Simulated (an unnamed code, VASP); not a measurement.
InCuO: VASP beside the unnamed code

```
CELL_PARAMETERS angstrom
3.46743 0.00000 0.00000
-1.73372 3.00288 0.00000
0.00000 0.00000 4.45176
ATOMIC_POSITIONS crystal
In 0.00000 0.00000 0.00000
Cu 0.66667 0.33333 0.50000
O 0.33333 0.66667 0.50000
```

Change from the starting cell: species swapped into the DyAlGa type (P-6m2, No. 187).

Alike in both runs: functional PBE; k mesh 6 × 6 × 6; occupations gaussian, width 0.1 eV; collinear spin.

The unnamed code relaxed the structure, and its values are those at the end. VASP's run is a single point on that final structure, the one shown.

|  | VASP | unnamed code |
| --- | --- | --- |
| version | VASP 6.6.1 | unnamed code |
| potentials or method | VASP PAW PBE potentials, release 64 (In_d, Cu_sv_GW, O) | scalar-relativistic, plane waves, PAW |
| plane-wave cutoff (eV) | 820 | 420 |
| valence electrons in the cell | 38 | 38 |

```tsv
	VASP	unnamed code	unnamed code less VASP
gap on the k mesh at the Fermi level (eV)	none	none	-
pressure (GPa)	-0.4	0.0	+0.43
net moment per atom (μB)	0.00	0.00	0.000
```

A gap of «none» marks a metal or a gap that the smearing closes. The unnamed code's warnings: seeded moment not kept.

Run times:

|  | VASP | unnamed code |
| --- | --- | --- |
| wall time | not given | 52 s |
| run on | 1 core | 1 thread |
| processor | AMD EPYC 7R13 (Zen 3) | AMD EPYC 9R45 (Zen 5) |
| launch command | `mpirun -np 1 vasp_std > vasp.out` | `dft run input.yaml --threads 1 --pin off --max-ram 2560MiB --backend cpu --events-out ev --progress --plain --runs-dir out` |

Each time is that of a single run on a shared host, so it is rough. The unnamed code's time covers its whole relaxation, of 16 steps. The unnamed code was a development build.
